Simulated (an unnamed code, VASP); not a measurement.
# MnPt2 in VASP and in the unnamed code

Contents of INCAR:

```
SYSTEM = MnPt2
  ALGO = Normal
  EDIFF = 1E-6
  ENCUT = 520
  GGA = CA
  ISIF = 2
  ISMEAR = -1
  ISPIN = 2
  LASPH = .True.
  LCHARG = .True.
  LELF = .True.
  LMAXMIX = 4
  LORBIT = 11
  LREAL = .False.
  LVHAR = .True.
  LWAVE = .False.
  MAGMOM = 0 0 4
  NBANDS = 28
  NELM = 150
  PREC = Accurate
  SIGMA = 0.05
```

File KPOINTS:

```
k-points
0
Gamma
  11 11 4
  0 0 0
```

File POSCAR:

```
MnPt2
1.0
    2.9144658307      0.0000000000      0.0000000000
   -1.4572329154      2.5240014479      0.0000000000
    0.0000000000      0.0000000000      6.6606248409
Pt Mn
2 1
Direct
    0.6666666667      0.3333333333      0.3162060000
    0.3333333333      0.6666666667      0.6837940000
    0.0000000000      0.0000000000      0.0000000000
```

File input.yaml:

```yaml
crystal:
  lattice:
    - [2.9144658307, 0.0, 0.0]
    - [-1.4572329154, 2.5240014479, 0.0]
    - [0.0, 0.0, 6.6606248409]
  atoms:
    - { symbol: Pt, position: [0.6666666667, 0.3333333333, 0.316206] }
    - { symbol: Pt, position: [0.3333333333, 0.6666666667, 0.683794] }
    - { symbol: Mn, position: [0.0, 0.0, 0.0], spin: 4.0 }
kpoints:
  mp_grid: { grid: [11, 11, 4] }
scf:
  occupations: { method: fermi_dirac, width: 0.05 }
hamiltonian:
  xc: lda
  pseudopotentials: { kind: all_electron, lapw: { basis_error: 0.002 } }
magnetization:
  spin_polarized: true
output:
  forces: true
  stress: true
  eigenvalues: true
```

Change from the starting cell: volume scaled by 1.06.

Alike in both runs: task single point; functional LDA; k mesh 11 × 11 × 4; occupations fermi-dirac, width 0.05 eV; collinear spin.

|  | VASP | unnamed code |
| --- | --- | --- |
| version | VASP 6.6.1 | unnamed code |
| potentials or method | VASP PAW LDA potentials, release 64 (Pt, Mn_pv), cutoff 520 eV | all-electron LAPW, scalar-relativistic |

```tsv
	VASP	unnamed code	unnamed code less VASP
gap on the k mesh at the Fermi level (eV)	none	none	-
pressure (GPa)	-22.8	-22.6	+0.15
traceless stress, the component that is largest in VASP (GPa)	0.68	0.60	-0.079
rms of the force components (eV/Å)	0.096	0.091	-0.0048
net moment per atom (μB)	1.49	1.52	+0.025
size of the moment on the site where the two differ most (μB)	3.71	3.83	+0.125
```

LDA's correlation is that of Perdew and Zunger in VASP and of Perdew and Wang (1992) in the unnamed code. Site moments also hang on the region over which each program counts them. Atom by atom the forces differ by 0.005 eV/Å (rms over components). A gap of «none» marks a metal or a gap that the smearing closes. The unnamed code ran all-electron here, and VASP with PAW potentials.

Neither program's run includes spin-orbit coupling.

Cost of the runs:

|  | VASP | unnamed code |
| --- | --- | --- |
| wall time | not given | 34 s |
| run on | 1 core | 4 threads |
| processor | Intel Xeon 6975P-C (Granite Rapids) | Arm Neoverse V1 |
| launch command | `mpirun -np 1 vasp_std > vasp.out` | `dft run input.yaml --threads 4 --pin off --max-ram 12288MiB --backend cpu --events-out ev --progress --plain --runs-dir out` |

Each time is that of a single run on a shared host, so it is rough. A time includes anything else that the run computed. The unnamed code was a development build.
